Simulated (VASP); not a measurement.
# Si4Ge in VASP: a series of runs

The runs below take Si4Ge through single point, relaxation of cell and atoms, with PBE.

Program: VASP 6.6.1. These are calculated values, not measurements. Logs are shortened: lines on timing, memory, paths and dates and some standing lists are left out, and cuts for length are marked.

### 1 The cell of the first run

The structure is cubic, space group Im-3m (No. 229). Conventional cell: a = 5.721 Å, b = 5.721 Å, c = 5.721 Å, α = 90.00°, β = 90.00°, γ = 90.00°. Within 3.3 Å of Si (site symmetry -3m) lie 2 Ge at 2.48 Å and 6 Si at 2.86 Å. Ge (site symmetry m-3m) has 8 Si at 2.48 Å within 3.3 Å.

The cell was generated, and may not be a known phase.

### 2 Single point, PBE

The input, INCAR:

```
ALGO     = Normal         # electronic algorithm
EDIFF    = 1E-6           # SCF threshold, eV
ENCUT    = 500            # plane-wave cutoff, eV
GGA      = PE             # functional
GGA_COMPAT= False        
ISIF     = 2              # what is computed and relaxed
ISMEAR   = 0              # smearing method
LASPH    = True           # aspherical terms in the spheres
LCHARG   = False          # write CHGCAR
LREAL    = False          # projectors in reciprocal space
LWAVE    = False          # write WAVECAR
NBANDS   = 23             # bands
NELM     = 120            # most SCF steps
PREC     = Accurate       # precision mode
SIGMA    = 0.2            # smearing width, eV
```

The input, KPOINTS:

```
k-points
0
Gamma
  4 4 4
```

The input, POSCAR:

```
Si4Ge
1.0
   -2.8606803463      2.8606803463      2.8606803463
    2.8606803463     -2.8606803463      2.8606803463
    2.8606803463      2.8606803463     -2.8606803463
Si Ge
4 1
Direct
    0.5000000000      0.5000000000      0.5000000000
    0.5000000000      0.0000000000      0.0000000000
    0.0000000000      0.0000000000      0.5000000000
    0.0000000000      0.5000000000      0.0000000000
    0.0000000000      0.0000000000      0.0000000000
```

Potentials or basis: VASP PAW PBE potentials, release 64 (Si, Ge_d).

On the command line:

```bash
$ cat potpaw_PBE.64/Si/POTCAR potpaw_PBE.64/Ge_d/POTCAR > POTCAR
$ mpirun -np 1 vasp_std > vasp.out
```

OUTCAR:

```text
EDIFF = 1E-6
   ENCUT = 500
   GGA = PE
   ISIF = 2
   ISMEAR = 0
   LASPH = True
   LREAL = False
   NELM = 120
   PREC = Accurate

 ion  position               nearest neighbor table
   1  0.500  0.500  0.500-   5 2.48   5 2.48   4 2.86   2 2.86   2 2.86   4 2.86   3 2.86   3 2.86

   2  0.500  0.000  0.000-   5 2.48   5 2.48   4 2.86   1 2.86   1 2.86   3 2.86   3 2.86   4 2.86

   3  0.000  0.000  0.500-   5 2.48   5 2.48   4 2.86   1 2.86   2 2.86   4 2.86   2 2.86   1 2.86

   4  0.000  0.500  0.000-   5 2.48   5 2.48   3 2.86   1 2.86   2 2.86   3 2.86   1 2.86   2 2.86

   5  0.000  0.000  0.000-   1 2.48   2 2.48   3 2.48   4 2.48   3 2.48   4 2.48   2 2.48   1 2.48

  LATTYP: Found a body centered cubic cell.
 ALAT       =     5.7213606926

  Lattice vectors:

 A1 = (  -2.8606803463,   2.8606803463,   2.8606803463)
 A2 = (   2.8606803463,  -2.8606803463,   2.8606803463)
 A3 = (   2.8606803463,   2.8606803463,  -2.8606803463)

Analysis of symmetry for initial positions (statically):
=====================================================================
 Subroutine PRICEL returns:
 Original cell was already a primitive cell.

 Routine SETGRP: Setting up the symmetry group for a
 body centered cubic supercell.

 Subroutine GETGRP returns: Found 48 space group operations
 (whereof 48 operations were pure point group operations)
 out of a pool of 48 trial point group operations.

The static configuration has the point symmetry O_h .

Analysis of symmetry for dynamics (positions and initial velocities):
=====================================================================
 Subroutine PRICEL returns:
 Original cell was already a primitive cell.

 Routine SETGRP: Setting up the symmetry group for a
 body centered cubic supercell.

 Subroutine GETGRP returns: Found 48 space group operations
 (whereof 48 operations were pure point group operations)
 out of a pool of 48 trial point group operations.

The dynamic configuration has the point symmetry O_h .

 Subroutine INISYM returns: Found 48 space group operations
 (whereof 48 operations are pure point group operations),
 and found     1 'primitive' translations

----------------------------------------------------------------------------------------

                                     Primitive cell

  volume of cell :      93.6414

  direct lattice vectors                    reciprocal lattice vectors
    -2.860680346  2.860680346  2.860680346     0.000000000  0.174783597  0.174783597
     2.860680346 -2.860680346  2.860680346     0.174783597  0.000000000  0.174783597
     2.860680346  2.860680346 -2.860680346     0.174783597  0.174783597  0.000000000

  length of vectors
     4.954843704  4.954843704  4.954843704     0.247181333  0.247181333  0.247181333

  position of ions in fractional coordinates (direct lattice)
     0.500000000  0.500000000  0.500000000
     0.500000000  0.000000000  0.000000000
     0.000000000  0.000000000  0.500000000
     0.000000000  0.500000000  0.000000000
     0.000000000  0.000000000  0.000000000

  ion indices of the primitive-cell ions
   primitive index   ion index
                 1           1
                 2           2
                 3           3
                 4           4
                 5           5

----------------------------------------------------------------------------------------

 KPOINTS: k-points

Automatic generation of k-mesh.
 Grid dimensions read from file:
 generate k-points for:    4    4    4

 Generating k-lattice:

  Cartesian coordinates                     Fractional coordinates (reciprocal lattice)
     0.000000000  0.043695899  0.043695899     0.250000000  0.000000000  0.000000000
     0.043695899  0.000000000  0.043695899     0.000000000  0.250000000  0.000000000
     0.043695899  0.043695899  0.000000000     0.000000000  0.000000000  0.250000000

  Length of vectors
     0.061795333  0.061795333  0.061795333

  Shift w.r.t. Gamma in fractional coordinates (k-lattice)
     0.000000000  0.000000000  0.000000000

 Subroutine IBZKPT returns following result:
 ===========================================

 Found      8 irreducible k-points:

 Following reciprocal coordinates:
            Coordinates               Weight
  0.000000  0.000000  0.000000      1.000000
  0.250000  0.000000  0.000000     12.000000
  0.500000  0.000000  0.000000      6.000000
  0.250000  0.250000  0.000000     24.000000
  0.250000  0.250000  0.250000      2.000000
 -0.250000  0.250000  0.250000      6.000000
  0.500000  0.500000  0.250000     12.000000
  0.500000  0.500000  0.500000      1.000000
   k-points           NKPTS =      8   k-points in BZ     NKDIM =      8   number of bands    NBANDS=     23
   number of dos      NEDOS =    301   number of ions     NIONS =      5
   total plane-waves  NPLWV =  46656
   dimension x,y,z NGX =    36 NGY =   36 NGZ =   36
   dimension x,y,z NGXF=    72 NGYF=   72 NGZF=   72
   ions per type =               4   1
   NGX,Y,Z   is equivalent  to a cutoff of  12.08, 12.08, 12.08 a.u.
   NGXF,Y,Z  is equivalent  to a cutoff of  24.16, 24.16, 24.16 a.u.
 SYSTEM =  unknown system
   PREC   = accura    normal or accurate (medium, high low for compatibility)
   ISTART =      0    job   : 0-new  1-cont  2-samecut
   ICHARG =      2    charge: 1-file 2-atom 10-const
   ISPIN  =      1    spin polarized calculation?
   LNONCOLLINEAR =      F non collinear calculations
   LSORBIT =      F    spin-orbit coupling
   LASPH  =      T    aspherical Exc in radial PAW
   ENCUT  =  500.0 eV  36.75 Ry    6.06 a.u.   9.03  9.03  9.03*2*pi/ulx,y,z
   NELM   =    120;   NELMIN=  2; NELMDL= -5     # of ELM steps
   EDIFF  = 0.1E-05   stopping-criterion for ELM
   LREAL  =      F    real-space projection
   EDIFFG = 0.1E-04   stopping-criterion for IOM
   NSW    =      0    number of steps for IOM
   IBRION =     -1    ionic relax: 0-MD 1-quasi-New 2-CG
   NFREE  =      0    steps in history (QN), initial steepest desc. (CG)
   ISIF   =      2    stress and relaxation
   ISYM   =      2    0-nonsym 1-usesym 2-fastsym
   POTIM  = 0.5000    time-step for ionic-motion
   TEBEG  =    0.0;   TEEND  =   0.0 temperature during run
   PSTRESS=    0.0 pullay stress
   NELECT =      30.0000    total number of electrons
   NUPDOWN=      -1.0000    fix difference up-down
   EMIN   =  10.00;   EMAX   =-10.00  energy-range for DOS
   EFERMI =   0.00;   METHOD = LEGACY
   ISMEAR =     0;   SIGMA  =   0.20  broadening in eV -4-tet -1-fermi 0-gaus
   EFERMI_NEDOS =   21; number of points for ismear=-14 and -15
   IALGO  =     38    algorithm
   IMIX   =      4    mixing-type and parameters
     AMIX     =   0.40;   BMIX     =  1.00
     AMIX_MAG =   1.60;   BMIX_MAG =  1.00
  volume/ion in A,a.u.               =      18.73       126.38
  Fermi-wavevector in a.u.,A,eV,Ry     =   1.120192  2.116857 17.073010  1.254831
  Thomas-Fermi vector in A             =   2.256837
   LORBIT       =      0    0 simple, 1 ext, 2 COOP (PROOUT), +10 PAW based schemes
   GGA     = PE    functional components
   LHFCALC =     F    Hartree Fock is set to
   AEXX    =    0.0000 exact exchange contribution
   IVDW    =     0    specifies the selected vdW correction
   LEPSILON=     F    determine dielectric tensor
   LRPA    =     F    only Hartree local field effects (RPA)
 non-spin polarized calculation
 Gauss-broadening in eV      SIGMA  =   0.20
  energy-cutoff  :      500.00
  volume of cell :       93.64
 maximum number of plane-waves:      2390
   NGX = 19   NGY = 19   NGZ = 19

 number of electron      29.9999982 magnetization

 Free energy of the ion-electron system (eV)
  ---------------------------------------------------
  ext. energy  EPLUGINS =         0.00000000
  ---------------------------------------------------
  free energy    TOTEN  =       -22.10785847 eV

  energy without entropy =      -22.03866514  energy(sigma->0) =      -22.07326181

 E-fermi :   7.0282     XC(G=0): -10.1902

 val. band max:        6.9303676145   @ k =   0.2500   0.2500   0.0000
 cond. band min:       7.1187732985   @ k =   0.5000   0.5000   0.2500
 fundamental gap:      0.1884056840
 Fermi energy:         7.0281707392

 k-point     1 :       0.0000    0.0000    0.0000
  band No.  band energies     occupation
      1     -18.3469      2.00000
      2     -18.3469      2.00000
      3     -18.3469      2.00000
      4     -18.3027      2.00000
      5     -18.3027      2.00000
      6      -6.6748      2.00000
[... 15 lines left out ...]
     22      12.6906      0.00000
     23      12.6906      0.00000

 k-point     2 :       0.2500    0.0000    0.0000
  band No.  band energies     occupation
      1     -18.3469      2.00000
      2     -18.3463      2.00000
      3     -18.3455      2.00000
      4     -18.3028      2.00000
      5     -18.3027      2.00000
      6      -6.2498      2.00000
[... 15 lines left out ...]
     22      12.0277      0.00000
     23      13.3488      0.00000

 k-point     3 :       0.5000    0.0000    0.0000
  band No.  band energies     occupation
      1     -18.3470      2.00000
      2     -18.3456      2.00000
      3     -18.3441      2.00000
      4     -18.3029      2.00000
      5     -18.3028      2.00000
      6      -5.5488      2.00000
[... 15 lines left out ...]
     22      12.3699      0.00000
     23      12.9269      0.00000

 k-point     4 :       0.2500    0.2500    0.0000
  band No.  band energies     occupation
      1     -18.3466      2.00000
      2     -18.3456      2.00000
      3     -18.3446      2.00000
      4     -18.3028      2.00000
      5     -18.3028      2.00000
      6      -5.5941      2.00000
[... 15 lines left out ...]
     22      11.7838      0.00000
     23      12.6666      0.00000

 k-point     5 :       0.2500    0.2500    0.2500
  band No.  band energies     occupation
      1     -18.3457      2.00000
      2     -18.3457      2.00000
      3     -18.3457      2.00000
      4     -18.3028      2.00000
      5     -18.3028      2.00000
      6      -5.3554      2.00000
[... 15 lines left out ...]
     22      12.9730      0.00000
     23      12.9732      0.00000

 k-point     6 :      -0.2500    0.2500    0.2500
  band No.  band energies     occupation
      1     -18.3456      2.00000
      2     -18.3456      2.00000
      3     -18.3455      2.00000
      4     -18.3029      2.00000
      5     -18.3028      2.00000
      6      -5.8358      2.00000
[... 15 lines left out ...]
     22      12.1620      0.00000
     23      12.8624      0.00000

 k-point     7 :       0.5000    0.5000    0.2500
  band No.  band energies     occupation
      1     -18.3456      2.00000
      2     -18.3449      2.00000
      3     -18.3442      2.00000
      4     -18.3030      2.00000
      5     -18.3029      2.00000
      6      -5.1584      2.00000
[... 15 lines left out ...]
     22      12.0227      0.00000
     23      13.0821      0.00000

 k-point     8 :       0.5000    0.5000    0.5000
  band No.  band energies     occupation
      1     -18.3442      2.00000
      2     -18.3442      2.00000
      3     -18.3442      2.00000
      4     -18.3031      2.00000
      5     -18.3031      2.00000
      6      -4.5277      2.00000
[... 15 lines left out ...]
     22      12.7621      0.00000
     23      13.8274      0.00000

------------------------ aborting loop because EDIFF is reached ----------------------------------------

  FORCE on cell =-STRESS in cart. coord.  units (eV):
  Direction    XX          YY          ZZ          XY          YZ          ZX
  --------------------------------------------------------------------------------------
  -------------------------------------------------------------------------------------
  Total        0.3532224      0.3532224      0.3532224      0.0000000     -0.0000000      0.0000000
  in kB        6.0435312      6.0435312      6.0435312      0.0000000     -0.0000000      0.0000000
  external PRESSURE =       6.0435312 kB  Pullay stress =       0.0000000 kB

 VOLUME and BASIS-vectors are now :
 -----------------------------------------------------------------------------
  energy-cutoff  :      500.00
  volume of cell :       93.64
      direct lattice vectors                 reciprocal lattice vectors
    -2.860680346  2.860680346  2.860680346     0.000000000  0.174783597  0.174783597
     2.860680346 -2.860680346  2.860680346     0.174783597  0.000000000  0.174783597
     2.860680346  2.860680346 -2.860680346     0.174783597  0.174783597  0.000000000

 POSITION                                       TOTAL-FORCE (eV/Angst)
 -----------------------------------------------------------------------------------
      1.43034      1.43034      1.43034         0.000000      0.000000     -0.000000
     -1.43034      1.43034      1.43034        -0.000000     -0.000000      0.000000
      1.43034      1.43034     -1.43034        -0.000000      0.000000     -0.000000
      1.43034     -1.43034      1.43034         0.000000     -0.000000      0.000000
      0.00000      0.00000      0.00000         0.000000      0.000000     -0.000000
 -----------------------------------------------------------------------------------
    total drift:                               -0.000000     -0.000000     -0.000000

  FREE ENERGIE OF THE ION-ELECTRON SYSTEM (eV)
  ---------------------------------------------------
  free  energy   TOTEN  =       -22.1078584705 eV

  energy  without entropy=      -22.0386651396  energy(sigma->0) =      -22.07326181
```

Run time: 23 s. Hardware: 1 thread of Intel Xeon 8259CL, shared host; peak memory 0.17 GiB.

What came out:

- Free energy: -22.1079 eV
- Pressure: 0.6 GPa
- Band gap on the k mesh: zero (bands 15 and 16 overlap by 2.78 eV)

Levels at points of the mesh, in eV from the Fermi level:
```tsv
k point	band 13	band 14	band 15	band 16	band 17	band 18
(0.00, 0.00, 0.00)	-5.17	-2.69	-2.69	-2.69	1.53	1.53
(0.50, 0.00, 0.00)	-1.58	-0.93	-0.33	0.32	0.75	1.43
(0.50, 0.50, 0.50)	-1.17	-1.17	-1.17	1.21	1.21	1.21
```

Caveat: the k points lie up to 0.39 Å⁻¹ apart, too coarse for converged energies and pressures of a metal.

### 3 Single point, PBE

The input, INCAR:

```
SYSTEM = Si4Ge
  PREC = Accurate
  ENCUT = 500
  EDIFF = 1E-6
  ISMEAR = 0
  SIGMA = 0.2
  LREAL = .False.
  LASPH = .True.
  NELM = 120
  ALGO = Normal
  ISIF = 2
  LWAVE = .False.
  LCHARG = .False.
  GGA = PE
  NBANDS = 23
  GGA_COMPAT = .False.
```

The input, KPOINTS:

```
regular mesh
0
Gamma
  4 4 4
  0 0 0
```

The input, POSCAR:

```
Si4Ge
1.0
   -2.8593220784      2.8593220784      2.8593220784
    2.8593220784     -2.8593220784      2.8593220784
    2.8593220784      2.8593220784     -2.8593220784
Si Ge
4 1
Direct
    0.0000000000      0.5000553268      0.0000000000
    0.4999446732      0.4999446732      0.4999446732
    0.0000000000      0.0000000000      0.5000553268
    0.5000553268      0.0000000000      0.0000000000
    0.0000000000      0.0000000000      0.0000000000
```

Potentials or basis: VASP PAW PBE potentials, release 64 (Si, Ge_d).

On the command line:

```bash
$ cat potpaw_PBE.64/Si/POTCAR potpaw_PBE.64/Ge_d/POTCAR > POTCAR
$ mpirun -np 1 vasp_std > vasp.out
```

Run time: 24 s. Hardware: 1 thread of Intel Xeon 8259CL, shared host; peak memory 0.17 GiB.

Results (log left out):

| Item | Value |
| --- | --- |
| Free energy | -22.1073 eV |
| Pressure | 0.7 GPa |
| Band gap on the k mesh | zero (bands 15 and 16 overlap by 2.79 eV) |

Forces on the atoms (eV/Å):
```
Si  -0.001  0.001 -0.001
Si   0.001  0.001  0.001
Si  -0.001 -0.001  0.001
Si   0.001 -0.001 -0.001
Ge   0.000  0.000  0.000
```

Levels at points of the mesh, in eV from the Fermi level:
```csv
k point,band 11,band 12,band 13,band 14,band 15,band 16,band 17,band 18,band 19,band 20
"(0.00, 0.00, 0.00)",-5.50,-5.50,-5.17,-2.70,-2.70,-2.70,1.53,1.53,3.68,3.68
"(0.50, 0.00, 0.00)",-5.88,-1.94,-1.58,-0.94,-0.33,0.32,0.75,1.43,2.05,2.31
"(0.50, 0.50, 0.50)",-5.28,-1.53,-1.17,-1.17,-1.17,1.21,1.21,1.21,4.20,5.74
```

Caveat: the k points lie up to 0.39 Å⁻¹ apart, too coarse for converged energies and pressures of a metal.

(Continued in part 2 of 2.)

The gap in the log of VASP goes by the Fermi energy; the results here count the filled bands.